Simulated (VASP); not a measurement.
# Ir (Pmma) in VASP: settings compared, part 2 of 2

VASP 6.6.1. Earlier steps stand in the parts before.

## 3. Single point, PBEsol

The input, INCAR:

```
SYSTEM = Ir
PREC = Accurate
ENCUT = 520
EDIFF = 1E-6
ISMEAR = 1
SIGMA = 0.1
LREAL = .False.
LASPH = .True.
NELM = 100
ALGO = Normal
ISIF = 2
LWAVE = .False.
LCHARG = .True.
GGA = PS
LELF = .True.
LVHAR = .True.
NBANDS = 16
```

The input, KPOINTS:

```
regular mesh
0
Gamma
  3 14 4
  0 0 0
```

The input, POSCAR:

```
Ir
1.0
   12.2384552500      0.0000000000      0.0000000000
    0.0000000000      2.2334312600      0.0000000000
    0.0000000000      0.0000000000      7.1930008000
Ir
2
Direct
    0.2499999998      0.0000000000      0.1639883997
    0.7500000002      0.0000000000      0.8360116003
```

Potentials or basis: VASP PAW PBE potentials, release 64 (Ir).

The run is started by

```bash
> cat potpaw_PBE.64/Ir/POTCAR > POTCAR
> mpirun -np 1 vasp_std > vasp.out
```

OUTCAR:

```text
SYSTEM = Ir
   PREC = Accurate
   ENCUT = 520
   EDIFF = 1E-6
   ISMEAR = 1
   LREAL = .False.
   LASPH = .True.
   NELM = 100
   ISIF = 2
   GGA = PS

 ion  position               nearest neighbor table
   1  0.250  0.000  0.164-
   2  0.750  0.000  0.836-

  LATTYP: Found a simple orthorhombic cell.
 ALAT       =     2.2334312600
 B/A-ratio  =     3.2206054105
 C/A-ratio  =     5.4796650648

  Lattice vectors:

 A1 = (   0.0000000000,   2.2334312600,   0.0000000000)
 A2 = (   0.0000000000,   0.0000000000,   7.1930008000)
 A3 = (  12.2384552500,   0.0000000000,   0.0000000000)

Analysis of symmetry for initial positions (statically):
=====================================================================
 Subroutine PRICEL returns:
 Original cell was already a primitive cell.

 Routine SETGRP: Setting up the symmetry group for a
 simple orthorhombic supercell.

 Subroutine GETGRP returns: Found  8 space group operations
 (whereof  4 operations were pure point group operations)
 out of a pool of  8 trial point group operations.

The static configuration has the point symmetry C_2h.
 The point group associated with its full space group is D_2h.

Analysis of symmetry for dynamics (positions and initial velocities):
=====================================================================
 Subroutine PRICEL returns:
 Original cell was already a primitive cell.

 Routine SETGRP: Setting up the symmetry group for a
 simple orthorhombic supercell.

 Subroutine GETGRP returns: Found  8 space group operations
 (whereof  4 operations were pure point group operations)
 out of a pool of  8 trial point group operations.

The dynamic configuration has the point symmetry C_2h.
 The point group associated with its full space group is D_2h.

 Subroutine INISYM returns: Found  8 space group operations
 (whereof  4 operations are pure point group operations),
 and found     1 'primitive' translations

----------------------------------------------------------------------------------------

                                     Primitive cell

  volume of cell :     196.6117

  direct lattice vectors                    reciprocal lattice vectors
    12.238455250  0.000000000  0.000000000     0.081709659  0.000000000  0.000000000
     0.000000000  2.233431260  0.000000000     0.000000000  0.447741562  0.000000000
     0.000000000  0.000000000  7.193000800     0.000000000  0.000000000  0.139024036

  length of vectors
    12.238455250  2.233431260  7.193000800     0.081709659  0.447741562  0.139024036

  position of ions in fractional coordinates (direct lattice)
     0.250000000  0.000000000  0.163988400
     0.750000000  0.000000000  0.836011600

  ion indices of the primitive-cell ions
   primitive index   ion index
                 1           1
                 2           2

----------------------------------------------------------------------------------------

 KPOINTS: regular mesh

Automatic generation of k-mesh.
 Grid dimensions read from file:
 generate k-points for:    3   14    4

 Generating k-lattice:

  Cartesian coordinates                     Fractional coordinates (reciprocal lattice)
     0.027236553  0.000000000  0.000000000     0.333333333  0.000000000  0.000000000
     0.000000000  0.031981540  0.000000000     0.000000000  0.071428571  0.000000000
     0.000000000  0.000000000  0.034756009     0.000000000  0.000000000  0.250000000

  Length of vectors
     0.027236553  0.031981540  0.034756009

  Shift w.r.t. Gamma in fractional coordinates (k-lattice)
     0.000000000  0.000000000  0.000000000

 Subroutine IBZKPT returns following result:
 ===========================================

 Found     48 irreducible k-points:

 Following reciprocal coordinates:
            Coordinates               Weight
  0.000000  0.000000  0.000000      1.000000
  0.333333  0.000000  0.000000      2.000000
  0.000000  0.071429  0.000000      2.000000
  0.333333  0.071429  0.000000      4.000000
  0.000000  0.142857  0.000000      2.000000
  0.333333  0.142857  0.000000      4.000000
[... 16 lines left out ...]
  0.000000  0.214286  0.250000      4.000000
  0.333333  0.214286  0.250000      8.000000
 [... further k-points ...]
   k-points           NKPTS =     48   k-points in BZ     NKDIM =     48   number of bands    NBANDS=     16
   number of dos      NEDOS =    301   number of ions     NIONS =      2
   total plane-waves  NPLWV =  93312
   dimension x,y,z NGX =    96 NGY =   18 NGZ =   54
   dimension x,y,z NGXF=   192 NGYF=   36 NGZF=  108
   ions per type =               2
   NGX,Y,Z   is equivalent  to a cutoff of  13.04, 13.40, 12.48 a.u.
   NGXF,Y,Z  is equivalent  to a cutoff of  26.08, 26.80, 24.96 a.u.
 SYSTEM =  Ir
   PREC   = accura    normal or accurate (medium, high low for compatibility)
   ISTART =      0    job   : 0-new  1-cont  2-samecut
   ICHARG =      2    charge: 1-file 2-atom 10-const
   ISPIN  =      1    spin polarized calculation?
   LNONCOLLINEAR =      F non collinear calculations
   LSORBIT =      F    spin-orbit coupling
   LASPH  =      T    aspherical Exc in radial PAW
   ENCUT  =  520.0 eV  38.22 Ry    6.18 a.u.  22.76  4.15 13.37*2*pi/ulx,y,z
   NELM   =    100;   NELMIN=  2; NELMDL= -5     # of ELM steps
   EDIFF  = 0.1E-05   stopping-criterion for ELM
   LREAL  =      F    real-space projection
   EDIFFG = 0.1E-04   stopping-criterion for IOM
   NSW    =      0    number of steps for IOM
   IBRION =     -1    ionic relax: 0-MD 1-quasi-New 2-CG
   NFREE  =      0    steps in history (QN), initial steepest desc. (CG)
   ISIF   =      2    stress and relaxation
   ISYM   =      2    0-nonsym 1-usesym 2-fastsym
   POTIM  = 0.5000    time-step for ionic-motion
   TEBEG  =    0.0;   TEEND  =   0.0 temperature during run
   PSTRESS=    0.0 pullay stress
   NELECT =      18.0000    total number of electrons
   NUPDOWN=      -1.0000    fix difference up-down
   EMIN   =  10.00;   EMAX   =-10.00  energy-range for DOS
   EFERMI =   0.00;   METHOD = LEGACY
   ISMEAR =     1;   SIGMA  =   0.10  broadening in eV -4-tet -1-fermi 0-gaus
   EFERMI_NEDOS =   21; number of points for ismear=-14 and -15
   IALGO  =     38    algorithm
   IMIX   =      4    mixing-type and parameters
     AMIX     =   0.40;   BMIX     =  1.00
     AMIX_MAG =   1.60;   BMIX_MAG =  1.00
  volume/ion in A,a.u.               =      98.31       663.40
  Fermi-wavevector in a.u.,A,eV,Ry     =   0.737841  1.394317  7.407131  0.544409
  Thomas-Fermi vector in A             =   1.831619
   LORBIT       =      0    0 simple, 1 ext, 2 COOP (PROOUT), +10 PAW based schemes
   GGA     = PS    functional components
   LHFCALC =     F    Hartree Fock is set to
   AEXX    =    0.0000 exact exchange contribution
   IVDW    =     0    specifies the selected vdW correction
   LEPSILON=     F    determine dielectric tensor
   LRPA    =     F    only Hartree local field effects (RPA)
 non-spin polarized calculation
 Methfessel and Paxton  Order N= 1 SIGMA  =   0.10
  energy-cutoff  :      520.00
  volume of cell :      196.61
 maximum number of plane-waves:      5340
 NGX is ok and might be reduce to    96

 number of electron      18.0000000 magnetization

 Free energy of the ion-electron system (eV)
  ---------------------------------------------------
  ext. energy  EPLUGINS =         0.00000000
  ---------------------------------------------------
  free energy    TOTEN  =       -10.63606538 eV

  energy without entropy =      -10.61528610  energy(sigma->0) =      -10.62913895

 E-fermi :  -3.6836     XC(G=0):  -4.1544

 val. band max:       -3.6863649775   @ k =   0.3333   0.4286   0.5000
 cond. band min:      -3.5888397449   @ k =   0.3333   0.5000   0.0000
 fundamental gap:      0.0975252326
 Fermi energy:        -3.6836243299

 k-point     1 :       0.0000    0.0000    0.0000
  band No.  band energies     occupation
      1     -11.2293      2.00000
      2     -11.2289      2.00000
      3      -5.9033      2.00000
      4      -5.8468      2.00000
      5      -5.3086      2.00000
      6      -5.3050      2.00000
[... 8 lines left out ...]
     15      -0.4135      0.00000
     16      -0.3067      0.00000
[... 419 lines left out ...]
 k-point    24 :       0.3333    0.2143    0.2500
  band No.  band energies     occupation
      1      -7.2453      2.00000
      2      -7.2451      2.00000
      3      -5.2010      2.00000
      4      -5.1985      2.00000
      5      -5.1965      2.00000
      6      -5.1943      2.00000
[... 8 lines left out ...]
     15       1.9479      0.00000
     16       2.2654      0.00000

 [... further k-points ...]

------------------------ aborting loop because EDIFF is reached ----------------------------------------

  FORCE on cell =-STRESS in cart. coord.  units (eV):
  Direction    XX          YY          ZZ          XY          YZ          ZX
  --------------------------------------------------------------------------------------
  -------------------------------------------------------------------------------------
  Total       -0.0505655      3.7480015     -0.0399559      0.0000000      0.0000000      0.0000000
  in kB       -0.4120556     30.5422505     -0.3255984      0.0000000      0.0000000      0.0000000
  external PRESSURE =       9.9348655 kB  Pullay stress =       0.0000000 kB

 VOLUME and BASIS-vectors are now :
 -----------------------------------------------------------------------------
  energy-cutoff  :      520.00
  volume of cell :      196.61
      direct lattice vectors                 reciprocal lattice vectors
    12.238455250  0.000000000  0.000000000     0.081709659  0.000000000  0.000000000
     0.000000000  2.233431260  0.000000000     0.000000000  0.447741562  0.000000000
     0.000000000  0.000000000  7.193000800     0.000000000  0.000000000  0.139024036

 POSITION                                       TOTAL-FORCE (eV/Angst)
 -----------------------------------------------------------------------------------
      3.05961      0.00000      1.17957         0.000000      0.000000     -0.001092
      9.17884      0.00000      6.01343        -0.000000      0.000000      0.001092
 -----------------------------------------------------------------------------------
    total drift:                               -0.000000      0.000000     -0.000000

  FREE ENERGIE OF THE ION-ELECTRON SYSTEM (eV)
  ---------------------------------------------------
  free  energy   TOTEN  =       -10.6360653792 eV

  energy  without entropy=      -10.6152860961  energy(sigma->0) =      -10.62913895
```

OSZICAR:

```text
N       E                     dE             d eps       ncg     rms          rms(c)
DAV:   1     0.118413033733E+03    0.11841E+03   -0.58822E+03  1536   0.832E+02
DAV:   2     0.152720810097E+01   -0.11689E+03   -0.10374E+03  1680   0.202E+02
DAV:   3    -0.109517593051E+02   -0.12479E+02   -0.11280E+02  2112   0.638E+01
DAV:   4    -0.111514739581E+02   -0.19971E+00   -0.19677E+00  1696   0.110E+01
DAV:   5    -0.111550492511E+02   -0.35753E-02   -0.35727E-02  1912   0.116E+00    0.128E+01
DAV:   6    -0.107291158314E+02    0.42593E+00   -0.11529E+00  1984   0.955E+00    0.633E+00
DAV:   7    -0.106497907440E+02    0.79325E-01   -0.14527E-01  1848   0.324E+00    0.202E+00
DAV:   8    -0.106382306569E+02    0.11560E-01   -0.10334E-02  1632   0.701E-01    0.444E-01
DAV:   9    -0.106365588113E+02    0.16718E-02   -0.85506E-03  1776   0.844E-01    0.273E-01
DAV:  10    -0.106361380406E+02    0.42077E-03   -0.57621E-04  1584   0.219E-01    0.104E-01
DAV:  11    -0.106360944296E+02    0.43611E-04   -0.27364E-04  1648   0.155E-01    0.422E-02
DAV:  12    -0.106360735839E+02    0.20846E-04   -0.22438E-05  1728   0.288E-02    0.233E-02
DAV:  13    -0.106360677791E+02    0.58048E-05   -0.64045E-06  1560   0.194E-02    0.680E-03
DAV:  14    -0.106360659212E+02    0.18579E-05   -0.50956E-06  1456   0.134E-02    0.635E-03
DAV:  15    -0.106360653792E+02    0.54203E-06   -0.33317E-07  1152   0.561E-03
   1 F= -.10636065E+02 E0= -.10629139E+02  d E =-.207793E-01
```

stdout:

```text
POSCAR found type information on POSCAR Ir
 POSCAR found :  1 types and       2 ions
 scaLAPACK will be used
 -----------------------------------------------------------------------------
|                                                                             |
|                                                                             |
|     You enforced a specific xc type in the INCAR file but a different       |
|     I HOPE YOU KNOW WHAT YOU ARE DOING!                                     |
|                                                                             |
 -----------------------------------------------------------------------------

 LDA part: xc-table for (Slater+PW92), standard interpolation
 POSCAR, INCAR and KPOINTS ok, starting setup
 FFT: planning ... GRIDC
 FFT: planning ... GRID_SOFT
 FFT: planning ... GRID
 WAVECAR not read
 entering main loop
```

Run time: 2.5 min. Hardware: 1 thread of AMD EPYC 7R13 (Zen 3), shared host; peak memory 0.33 GiB.

Results:

```
Free energy            : -10.6361 eV
Pressure               : 1.0 GPa
Band gap on the k mesh : zero (bands 9 and 10 overlap by 3.48 eV)
```

Caveat: the PAW data sets were made with another functional, which shifts forces and pressure a little; spin-orbit coupling is left out, which moves the levels of the heavy elements.

## 4. Single point, BLYP

The input, INCAR:

```
AGGAC    = 1.0          
AGGAX    = 1.0          
ALDAC    = 0.0          
ALDAX    = 1.0          
ALGO     = Normal         # electronic algorithm
EDIFF    = 1E-7           # SCF threshold, eV
ENCUT    = 520            # plane-wave cutoff, eV
GGA      = B5             # functional
ISIF     = 2              # what is computed and relaxed
ISMEAR   = 1              # smearing method
LASPH    = True           # aspherical terms in the spheres
LCHARG   = False          # write CHGCAR
LREAL    = False          # projectors in reciprocal space
LWAVE    = False          # write WAVECAR
NBANDS   = 16             # bands
NELM     = 80             # most SCF steps
PREC     = Accurate       # precision mode
SIGMA    = 0.1            # smearing width, eV
```

The input, KPOINTS:

```
k-points
0
Gamma
  3 14 4
```

POSCAR is that of step 3.

The run is started by

```bash
> cat potpaw_PBE.64/Ir/POTCAR > POTCAR
> mpirun -np 1 vasp_std > vasp.out
```

Wall time 5.5 min (1 thread of AMD EPYC 7R13 (Zen 3), shared host); peak memory 0.33 GiB.

The run converged. Its results:

| Quantity | Value |
| --- | --- |
| Free energy | -8.6949 eV |
| Pressure | 2.6 GPa |
| Band gap on the k mesh | zero (bands 9 and 10 overlap by 3.48 eV) |

Stress tensor (GPa, compression positive):
```
-0.01  0.00  0.00
 0.00  7.96  0.00
 0.00  0.00 -0.01
```

Levels at points of the mesh, in eV from the Fermi level:
```csv
k point,band 6,band 7,band 8,band 9,band 10,band 11
"(0.00, 0.00, 0.00)",-1.64,-1.64,-1.63,2.45,2.45,2.45
"(0.00, 0.50, 0.00)",0.09,0.09,0.09,1.02,1.04,5.96
"(0.00, 0.00, 0.50)",-1.64,-1.64,-1.63,2.45,2.45,2.45
"(0.00, 0.50, 0.50)",0.09,0.09,0.09,1.03,1.04,6.00
```

Caveat: the stress differs along the axes, from -0 to 8 GPa; the PAW data sets were made with another functional, which shifts forces and pressure a little; spin-orbit coupling is left out, which moves the levels of the heavy elements.

## 5. Overview

| level | potentials or basis | gap on the mesh (eV) | pressure (GPa) |
| --- | --- | --- | --- |
| LDA | VASP PAW LDA potentials, release 64 (Ir) | none | 0.5 |
| PBEsol | VASP PAW PBE potentials, release 64 (Ir) | none | 1.0 |
| BLYP | VASP PAW PBE potentials, release 64 (Ir) | none | 2.6 |

Alike in all rows: task single point; no spin polarisation; cell as given; k mesh 3 × 14 × 4; cutoff (eV) 520; smearing methfessel-paxton 0.1 eV.

Caveats: spin-orbit coupling is left out, which moves the levels of the heavy elements; the PAW data sets were made with another functional, which shifts forces and pressure a little (at least some runs); the stress differs along the axes, from -0 to 8 GPa (at least some runs).

Absolute energies hang on the potentials; compare differences alone.

The gap in the log of VASP goes by the Fermi energy; the results here count the filled bands.